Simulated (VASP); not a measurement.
HfO2, 12 atoms in the cell. Symmetry: P2_1/c, No. 14, monoclinic system. The conventional cell has a = 5.118 Å, b = 5.186 Å, c = 5.284 Å, α = 90.00°, β = 99.35°, γ = 90.00°. Within 2.7 Å of Hf (site symmetry 1) lie 7 O at 2.03 to 2.25 Å. O (site symmetry 1) has 3 Hf at 2.03 to 2.12 Å and 9 O at 2.51 to 3.00 Å within 3.1 Å. Within 2.8 Å of O (site symmetry 1) lie 4 Hf at 2.14 to 2.25 Å and 5 O at 2.51 to 2.73 Å. 

```yaml
Program: VASP 6.6.1
Task: single point
Functional: RPBE
Potentials_or_basis: VASP PAW PBE potentials, release 64 (Hf_pv, O)
Cutoff: 520 eV
k_mesh: 5 × 5 × 5
Occupations: fermi-dirac, width 0.05 eV
Spin: no spin polarisation
Dipole_correction: no
Further_INCAR_settings: ALGO = Normal; EDIFF = 1e-07; NBANDS = 56
```

Potentials or basis: VASP PAW PBE potentials, release 64 (Hf_pv, O).

Launch:

```sh
$ cat potpaw_PBE.64/Hf_pv/POTCAR potpaw_PBE.64/O/POTCAR > POTCAR
$ mpirun -np 1 vasp_std > vasp.out
```

Hardware: 1 thread of Intel(R) Xeon(R) Platinum 8259CL CPU @ 2.50GHz (Skylake/Cascade Lake) (shared host).

**Question.** Estimate the wall time of this run.

**Answer.** Wall time 5.9 min on 1 thread of Intel(R) Xeon(R) Platinum 8259CL CPU @ 2.50GHz (Skylake/Cascade Lake) (shared host), peak memory 0.37 GiB. Counts: scf iterations 17, k points 39.
